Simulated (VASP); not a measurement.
Runs of VASP 6.6.1 on Cu. The structure is that of space group Im-3m (No. 229), or close to it. The cells are those of the table. 

```csv
cell,gap on the mesh (eV),pressure (GPa)
"a = 2.403 Å, angles 108.2, 108.2, 112.1°, 1 atom",none,5.9
"a = 2.400 Å, angles 110.1, 110.1, 108.1°, 1 atom",none,6.9
"a = 2.390 Å, angles 109.8, 109.8, 108.8°, 1 atom",none,9.7
"a = 2.393 Å, angles 107.8, 107.8, 112.8°, 1 atom",none,8.7
"a = 2.380 Å, angles 109.5°, 1 atom",none,11.8
"a = 2.391 Å, angles 108.8, 108.8, 110.8°, 1 atom",none,(a)
"a = 2.410 Å, angles 109.5°, 1 atom",none,3.4
"a = 2.401 Å, angles 109.1, 109.1, 110.1°, 1 atom",none,(b)
```

Alike in all rows: task single point; level LDA; potentials or basis VASP PAW LDA potentials, release 64 (Cu); no spin polarisation; k mesh 22 × 22 × 22; cutoff (eV) 520; smearing gaussian 0.15 eV.

**Question.** Estimate the missing entries.

**Answer.** (a) 9.4; (b) 6.5.

Caveats: the cell stands under pressure.

A gap of «none» marks levels without a gap at the run's occupations.

Timing: 8 timed runs behind this (LDA single point) needed 85 s to 2.3 min of wall time each (median 1.7 min), on one MPI rank of Intel Xeon Platinum 8375C (Ice Lake). Launch command: `mpirun -np 1 vasp_std > vasp.out`. The hosts were shared with other jobs, which can slow a run.
